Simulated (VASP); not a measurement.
Write the native input for VASP 6.6.1 that does the following.

- Task: single point
- Functional: PBE
- Potentials or basis: VASP PAW PBE potentials, release 64 (Al, N)
- Cutoff: 520 eV
- k mesh: 9 × 9 × 1
- Occupations: gaussian, width 0.1 eV
- Spin: no spin polarisation
- Dipole correction: yes
- Further INCAR settings: ALGO = Normal; EDIFF = 1e-07; NBANDS = 27

The structure of Al9N lies in POSCAR:

```
Al9N
1.0
    2.8535431553      0.0000000000      0.0000000000
   -1.4267715776      2.4712408633      0.0000000000
    0.0000000000      0.0000000000     34.2605581613
Al N
9 1
Direct
    0.3333333333      0.6666666667      0.1167523302
    0.0000000000      0.0000000000      0.1852090271
    0.6666666667      0.3333333333      0.2536657239
    0.0000000000      0.0000000000      0.3221224208
    0.3333333333      0.6666666667      0.3899858396
    0.0000000000      0.0000000000      0.4578168550
    0.6666666667      0.3333333333      0.5268325041
    0.0000000000      0.0000000000      0.5950901740
    0.3333333333      0.6666666667      0.6643370506
    0.5000000000      1.3333333333      0.6954822667
```

These files were run (other wordings do the same):

INCAR

```
SYSTEM = Al9N
PREC = Accurate ; ENCUT = 520
EDIFF = 1E-7 ; ISMEAR = 0
SIGMA = 0.1 ; LREAL = .False.
LASPH = .True. ; NELM = 100
ALGO = Normal ; ISIF = 2
LWAVE = .False. ; LCHARG = .False.
LDIPOL = .True. ; IDIPOL = 3
DIPOL = 0.5 0.5 0.421 ; GGA = PE
NBANDS = 27
```

KPOINTS

```
Automatic mesh
0
Gamma
  9 9 1
  0 0 0
```

Potentials or basis: VASP PAW PBE potentials, release 64 (Al, N).

The run is started by

```bash
$ cat potpaw_PBE.64/Al/POTCAR potpaw_PBE.64/N/POTCAR > POTCAR
$ mpirun -np 1 vasp_std > vasp.out
```

It gave:

- Largest force: 5.433 eV/Å
- Band gap on the k mesh: zero (bands 16 and 17 overlap by 2.65 eV)

Wall time 22 min on 1 thread of Intel(R) Xeon(R) Platinum 8375C CPU @ 2.90GHz (Ice Lake), on a shared host, peak memory 0.49 GiB.
